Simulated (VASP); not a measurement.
# CdGa (Fm-3m) in VASP: further runs

CdGa is run at these levels: PBE; tasks: single point, relaxation of cell and atoms.

Everything below comes from runs of VASP 6.6.1. Logs are shortened: lines on timing, memory, paths and dates and some standing lists are left out, and cuts for length are marked.

## (1) The cell of the first run

Symmetry: Fm-3m, No. 225, cubic system. Conventional cell: a = 5.521 Å, b = 5.521 Å, c = 5.521 Å, α = 90.00°, β = 90.00°, γ = 90.00°. Cd (site symmetry m-3m) has 6 Ga at 2.76 Å within 3.6 Å. Ga (site symmetry m-3m) has 6 Cd at 2.76 Å within 3.6 Å.

## (2) Single point, PBE

Contents of INCAR:

```
SYSTEM = CdGa
ALGO = Normal ; EDIFF = 1E-6
ENCUT = 520 ; GGA = PE
ISIF = 2 ; ISMEAR = 0
LASPH = .TRUE. ; LCHARG = .TRUE.
LELF = .TRUE. ; LREAL = .FALSE.
LVHAR = .TRUE. ; LWAVE = .FALSE.
NBANDS = 20 ; NELM = 60
PREC = Accurate ; SIGMA = 0.1
```

Contents of KPOINTS:

```
k-points
0
G
  6 6 6
  0 0 0
```

Contents of POSCAR:

```
CdGa
1.0
    0.0000000000      2.7606033588      2.7606033588
    2.7606033588      0.0000000000      2.7606033588
    2.7606033588      2.7606033588      0.0000000000
Cd Ga
1 1
Direct
    0.0000000000      0.0000000000      0.0000000000
    0.5000000000      0.5000000000      0.5000000000
```

Potentials or basis: VASP PAW PBE potentials, release 64 (Cd, Ga_d).

The run is started by

```sh
$ cat potpaw_PBE.64/Cd/POTCAR potpaw_PBE.64/Ga_d/POTCAR > POTCAR
$ mpirun -np 1 vasp_std > vasp.out
```

OUTCAR:

```text
SYSTEM = CdGa
   EDIFF = 1E-6
   ENCUT = 520
   GGA = PE
   ISIF = 2
   ISMEAR = 0
   LASPH = .TRUE.
   LREAL = .FALSE.
   NELM = 60
   PREC = Accurate

 ion  position               nearest neighbor table
   1  0.000  0.000  0.000-   2 2.76   2 2.76   2 2.76   2 2.76   2 2.76   2 2.76
   2  0.500  0.500  0.500-   1 2.76   1 2.76   1 2.76   1 2.76   1 2.76   1 2.76

  LATTYP: Found a face centered cubic cell.
 ALAT       =     5.5212067176

  Lattice vectors:

 A1 = (   0.0000000000,   2.7606033588,   2.7606033588)
 A2 = (   2.7606033588,   0.0000000000,   2.7606033588)
 A3 = (   2.7606033588,   2.7606033588,   0.0000000000)

Analysis of symmetry for initial positions (statically):
=====================================================================
 Subroutine PRICEL returns:
 Original cell was already a primitive cell.

 Routine SETGRP: Setting up the symmetry group for a
 face centered cubic supercell.

 Subroutine GETGRP returns: Found 48 space group operations
 (whereof 48 operations were pure point group operations)
 out of a pool of 48 trial point group operations.

The static configuration has the point symmetry O_h .

Analysis of symmetry for dynamics (positions and initial velocities):
=====================================================================
 Subroutine PRICEL returns:
 Original cell was already a primitive cell.

 Routine SETGRP: Setting up the symmetry group for a
 face centered cubic supercell.

 Subroutine GETGRP returns: Found 48 space group operations
 (whereof 48 operations were pure point group operations)
 out of a pool of 48 trial point group operations.

The dynamic configuration has the point symmetry O_h .

 Subroutine INISYM returns: Found 48 space group operations
 (whereof 48 operations are pure point group operations),
 and found     1 'primitive' translations

----------------------------------------------------------------------------------------

                                     Primitive cell

  volume of cell :      42.0767

  direct lattice vectors                    reciprocal lattice vectors
     0.000000000  2.760603359  2.760603359    -0.181119826  0.181119826  0.181119826
     2.760603359  0.000000000  2.760603359     0.181119826 -0.181119826  0.181119826
     2.760603359  2.760603359  0.000000000     0.181119826  0.181119826 -0.181119826

  length of vectors
     3.904082710  3.904082710  3.904082710     0.313708741  0.313708741  0.313708741

  position of ions in fractional coordinates (direct lattice)
     0.000000000  0.000000000  0.000000000
     0.500000000  0.500000000  0.500000000

  ion indices of the primitive-cell ions
   primitive index   ion index
                 1           1
                 2           2

----------------------------------------------------------------------------------------

 KPOINTS: k-points

Automatic generation of k-mesh.
 Grid dimensions read from file:
 generate k-points for:    6    6    6

 Generating k-lattice:

  Cartesian coordinates                     Fractional coordinates (reciprocal lattice)
    -0.030186638  0.030186638  0.030186638     0.166666667  0.000000000  0.000000000
     0.030186638 -0.030186638  0.030186638     0.000000000  0.166666667  0.000000000
     0.030186638  0.030186638 -0.030186638     0.000000000  0.000000000  0.166666667

  Length of vectors
     0.052284790  0.052284790  0.052284790

  Shift w.r.t. Gamma in fractional coordinates (k-lattice)
     0.000000000  0.000000000  0.000000000

 Subroutine IBZKPT returns following result:
 ===========================================

 Found     16 irreducible k-points:

 Following reciprocal coordinates:
            Coordinates               Weight
  0.000000  0.000000  0.000000      1.000000
  0.166667  0.000000  0.000000      8.000000
  0.333333  0.000000  0.000000      8.000000
  0.500000  0.000000  0.000000      4.000000
  0.166667  0.166667  0.000000      6.000000
  0.333333  0.166667  0.000000     24.000000
[... 8 lines left out ...]
 -0.333333  0.333333  0.166667     24.000000
 -0.333333  0.500000  0.166667     12.000000
   k-points           NKPTS =     16   k-points in BZ     NKDIM =     16   number of bands    NBANDS=     20
   number of dos      NEDOS =    301   number of ions     NIONS =      2
   total plane-waves  NPLWV =  27000
   dimension x,y,z NGX =    30 NGY =   30 NGZ =   30
   dimension x,y,z NGXF=    60 NGYF=   60 NGZF=   60
   ions per type =               1   1
   NGX,Y,Z   is equivalent  to a cutoff of  12.77, 12.77, 12.77 a.u.
   NGXF,Y,Z  is equivalent  to a cutoff of  25.55, 25.55, 25.55 a.u.
 SYSTEM =  CdGa
   PREC   = accura    normal or accurate (medium, high low for compatibility)
   ISTART =      0    job   : 0-new  1-cont  2-samecut
   ICHARG =      2    charge: 1-file 2-atom 10-const
   ISPIN  =      1    spin polarized calculation?
   LNONCOLLINEAR =      F non collinear calculations
   LSORBIT =      F    spin-orbit coupling
   LASPH  =      T    aspherical Exc in radial PAW
   ENCUT  =  520.0 eV  38.22 Ry    6.18 a.u.   7.26  7.26  7.26*2*pi/ulx,y,z
   NELM   =     60;   NELMIN=  2; NELMDL= -5     # of ELM steps
   EDIFF  = 0.1E-05   stopping-criterion for ELM
   LREAL  =      F    real-space projection
   EDIFFG = 0.1E-04   stopping-criterion for IOM
   NSW    =      0    number of steps for IOM
   IBRION =     -1    ionic relax: 0-MD 1-quasi-New 2-CG
   NFREE  =      0    steps in history (QN), initial steepest desc. (CG)
   ISIF   =      2    stress and relaxation
   ISYM   =      2    0-nonsym 1-usesym 2-fastsym
   POTIM  = 0.5000    time-step for ionic-motion
   TEBEG  =    0.0;   TEEND  =   0.0 temperature during run
   PSTRESS=    0.0 pullay stress
   NELECT =      25.0000    total number of electrons
   NUPDOWN=      -1.0000    fix difference up-down
   EMIN   =  10.00;   EMAX   =-10.00  energy-range for DOS
   EFERMI =   0.00;   METHOD = LEGACY
   ISMEAR =     0;   SIGMA  =   0.10  broadening in eV -4-tet -1-fermi 0-gaus
   EFERMI_NEDOS =   21; number of points for ismear=-14 and -15
   IALGO  =     38    algorithm
   IMIX   =      4    mixing-type and parameters
     AMIX     =   0.40;   BMIX     =  1.00
     AMIX_MAG =   1.60;   BMIX_MAG =  1.00
  volume/ion in A,a.u.               =      21.04       141.97
  Fermi-wavevector in a.u.,A,eV,Ry     =   1.376282  2.600796 25.771512  1.894153
  Thomas-Fermi vector in A             =   2.501541
   LORBIT       =      0    0 simple, 1 ext, 2 COOP (PROOUT), +10 PAW based schemes
   GGA     = PE    functional components
   LHFCALC =     F    Hartree Fock is set to
   AEXX    =    0.0000 exact exchange contribution
   IVDW    =     0    specifies the selected vdW correction
   LEPSILON=     F    determine dielectric tensor
   LRPA    =     F    only Hartree local field effects (RPA)
 non-spin polarized calculation
 Gauss-broadening in eV      SIGMA  =   0.10
  energy-cutoff  :      520.00
  volume of cell :       42.08
 maximum number of plane-waves:      1158
 NGX is ok and might be reduce to    30

 number of electron      25.0000013 magnetization

 Free energy of the ion-electron system (eV)
  ---------------------------------------------------
  ext. energy  EPLUGINS =         0.00000000
  ---------------------------------------------------
  free energy    TOTEN  =        -3.27006574 eV

  energy without entropy =       -3.26378708  energy(sigma->0) =       -3.26692641

 E-fermi :   3.4934     XC(G=0): -10.7492

 val. band max:        3.4406985903   @ k =  -0.3333   0.3333   0.1667
 cond. band min:       3.5091571402   @ k =   0.3333   0.3333   0.0000
 fundamental gap:      0.0684585499
 Fermi energy:         3.4934101381

 k-point     1 :       0.0000    0.0000    0.0000
  band No.  band energies     occupation
      1     -11.3467      2.00000
      2     -11.3467      2.00000
      3     -11.2917      2.00000
      4     -11.2917      2.00000
      5     -11.2917      2.00000
      6      -6.0696      2.00000
[... 12 lines left out ...]
     19      12.9933      0.00000
     20      14.2583      0.00000

 k-point     2 :       0.1667    0.0000    0.0000
  band No.  band energies     occupation
      1     -11.3373      2.00000
      2     -11.3373      2.00000
      3     -11.2890      2.00000
      4     -11.2840      2.00000
      5     -11.2840      2.00000
      6      -5.6646      2.00000
[... 12 lines left out ...]
     19      13.2327      0.00000
     20      13.9768      0.00000

 k-point     3 :       0.3333    0.0000    0.0000
  band No.  band energies     occupation
      1     -11.3200      2.00000
      2     -11.3200      2.00000
      3     -11.2837      2.00000
      4     -11.2668      2.00000
      5     -11.2668      2.00000
      6      -5.3316      2.00000
[... 12 lines left out ...]
     19      15.6269      0.00000
     20      16.0363      0.00000

 k-point     4 :       0.5000    0.0000    0.0000
  band No.  band energies     occupation
      1     -11.3122      2.00000
      2     -11.3122      2.00000
      3     -11.2811      2.00000
      4     -11.2571      2.00000
      5     -11.2571      2.00000
      6      -5.3938      2.00000
[... 12 lines left out ...]
     19      18.5874      0.00000
     20      18.6033      0.00000

 k-point     5 :       0.1667    0.1667    0.0000
  band No.  band energies     occupation
      1     -11.3414      2.00000
      2     -11.3316      2.00000
      3     -11.2971      2.00000
      4     -11.2780      2.00000
      5     -11.2780      2.00000
      6      -5.6481      2.00000
[... 12 lines left out ...]
     19      13.8129      0.00000
     20      16.0393      0.00000
[... 169 lines left out ...]
      6      -6.0065      2.00000
[... 12 lines left out ...]
     19      18.9483      0.00000
     20      20.0074      0.00000

 k-point    14 :       0.5000    0.3333    0.1667
  band No.  band energies     occupation
      1     -11.3320      2.00000
      2     -11.3148      2.00000
      3     -11.2910      2.00000
      4     -11.2614      2.00000
      5     -11.2553      2.00000
      6      -5.6871      2.00000
[... 12 lines left out ...]
     19      16.2000      0.00000
     20      18.3228      0.00000

 k-point    15 :      -0.3333    0.3333    0.1667
  band No.  band energies     occupation
      1     -11.3342      2.00000
      2     -11.3100      2.00000
      3     -11.2765      2.00000
      4     -11.2722      2.00000
      5     -11.2497      2.00000
      6      -5.7029      2.00000
[... 12 lines left out ...]
     19      16.4200      0.00000
     20      17.7087      0.00000

 k-point    16 :      -0.3333    0.5000    0.1667
  band No.  band energies     occupation
      1     -11.3427      2.00000
      2     -11.3145      2.00000
      3     -11.2946      2.00000
      4     -11.2601      2.00000
      5     -11.2449      2.00000
      6      -5.8573      2.00000
[... 12 lines left out ...]
     19      18.4196      0.00000
     20      19.6210      0.00000

------------------------ aborting loop because EDIFF is reached ----------------------------------------

  FORCE on cell =-STRESS in cart. coord.  units (eV):
  Direction    XX          YY          ZZ          XY          YZ          ZX
  --------------------------------------------------------------------------------------
  -------------------------------------------------------------------------------------
  Total        1.6161850      1.6161850      1.6161850      0.0000000      0.0000000     -0.0000000
  in kB       61.5403018     61.5403018     61.5403018      0.0000000      0.0000000     -0.0000000
  external PRESSURE =      61.5403018 kB  Pullay stress =       0.0000000 kB

 VOLUME and BASIS-vectors are now :
 -----------------------------------------------------------------------------
  energy-cutoff  :      520.00
  volume of cell :       42.08
      direct lattice vectors                 reciprocal lattice vectors
     0.000000000  2.760603359  2.760603359    -0.181119826  0.181119826  0.181119826
     2.760603359  0.000000000  2.760603359     0.181119826 -0.181119826  0.181119826
     2.760603359  2.760603359  0.000000000     0.181119826  0.181119826 -0.181119826

 POSITION                                       TOTAL-FORCE (eV/Angst)
 -----------------------------------------------------------------------------------
      0.00000      0.00000      0.00000         0.000000      0.000000     -0.000000
      2.76060      2.76060      2.76060        -0.000000     -0.000000      0.000000
 -----------------------------------------------------------------------------------
    total drift:                                0.000000      0.000000      0.000000

  FREE ENERGIE OF THE ION-ELECTRON SYSTEM (eV)
  ---------------------------------------------------
  free  energy   TOTEN  =        -3.2700657364 eV

  energy  without entropy=       -3.2637870838  energy(sigma->0) =       -3.26692641
```

It took 7.5 s on 1 thread of AMD EPYC 9R45 (Zen 5), shared host; peak memory 0.14 GiB.

Results:

```
Free energy            : -3.2701 eV
Pressure               : 6.2 GPa
Band gap on the k mesh : zero (an odd number of electrons rules out a gap without spin polarisation)
```

Caveat: the cell stands under pressure.

## (3) Single point, PBE

This run uses another cell than the first one, of 23.65 Å³/atom.

Contents of INCAR:

```
SYSTEM = CdGa
PREC = Accurate
ENCUT = 520
EDIFF = 1E-6
ISMEAR = 0
SIGMA = 0.1
LREAL = .FALSE.
LASPH = .TRUE.
NELM = 60
ALGO = Normal
ISIF = 2
LWAVE = .FALSE.
LCHARG = .FALSE.
GGA = PE
NBANDS = 20
```

Contents of KPOINTS:

```
Automatic mesh
0
G
  6 6 6
  0 0 0
```

Contents of POSCAR:

```
CdGa
1.0
    0.0000000000      2.8705447594      2.8705447594
    2.8705447594      0.0000000000      2.8705447594
    2.8705447594      2.8705447594      0.0000000000
Cd Ga
1 1
Direct
    0.0000000000      0.0000000000      0.0000000000
    0.5000000000      0.5000000000      0.5000000000
```

Potentials or basis: VASP PAW PBE potentials, release 64 (Cd, Ga_d).

The run is started by

```sh
$ cat potpaw_PBE.64/Cd/POTCAR potpaw_PBE.64/Ga_d/POTCAR > POTCAR
$ mpirun -np 1 vasp_std > vasp.out
```

Wall time 20 s (1 thread of Intel Xeon 8481C, shared host); peak memory 0.17 GiB.

Results (log left out):

| Quantity | Value |
| --- | --- |
| Free energy | -3.3636 eV |
| Pressure | 0.1 GPa |
| Band gap on the k mesh | zero (an odd number of electrons rules out a gap without spin polarisation) |

Levels at points of the mesh, in eV from the Fermi level:
```
           k point  band 10  band 11  band 12  band 13  band 14  band 15
(0.00, 0.00, 0.00)    -8.48    -8.48     3.28     3.28     3.28     4.89
(0.50, 0.00, 0.00)    -8.38    -6.03    -4.31     3.96     3.96     4.98
(0.50, 0.50, 0.00)    -8.33    -4.36    -2.84     0.35     0.35     0.41
```

(Continued in part 2 of 2.)

The gap in the log of VASP goes by the Fermi energy; the results here count the filled bands.